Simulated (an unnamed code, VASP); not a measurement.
**Two plane-wave programs on Ag**

```
CELL_PARAMETERS angstrom
-1.65565 1.65565 1.65565
1.65565 -1.65565 1.65565
1.65565 1.65565 -1.65565
ATOMIC_POSITIONS crystal
Ag 0.00000 0.00000 0.00000
```

Alike in both runs: task relaxation of cell and atoms; functional PBEsol-based screened hybrid with a share of 0.25 of exact exchange and HFSCREEN = 0.207; k mesh 6 × 6 × 6; occupations fermi-dirac, width 0.05 eV; no spin polarisation.

|  | VASP | unnamed code |
| --- | --- | --- |
| version | VASP 6.6.1 | unnamed code |
| potentials or method | VASP PAW PBE potentials, release 64 (Ag) | unnamed-code PAW |
| plane-wave cutoff (eV) | 600 | 420 |
| valence electrons in the cell | 11 | 19 |

|  | VASP | unnamed code | unnamed code less VASP |
| --- | --- | --- | --- |
| gap on the k mesh at the Fermi level, each at its own relaxed structure (eV) | none | none | - |
| relaxed volume (Å³/atom) | 17.03 | 17.02 | -0.011 |
| relaxed length of the cell vector where the two differ most in proportion (Å) | 2.807 | 2.807 | -0.0006 |

VASP's potentials were made for PBE, not for PBEsol-based screened hybrid. A gap of «none» marks a metal or a gap that the smearing closes. VASP's potentials hold 11 valence electrons a cell and the unnamed code's 19, so a difference there can come from the potentials and not from the codes.

The k mesh is coarse, so the values compare programs but aren't converged. Noted on the unnamed code's run: the plane-wave basis is chosen anew once the cell has moved, so the energies of steps on either side of that aren't comparable.

How long it took:

- unnamed code: 26 s of wall time on 1 NVIDIA H100 GPU, with 2 threads of an AMD EPYC 7R13 (Zen 3).

Each run was timed once on a shared host, so it is rough. The unnamed code's time covers its whole relaxation, of 5 steps. The unnamed code was a development build. These times show the scale of the cost.
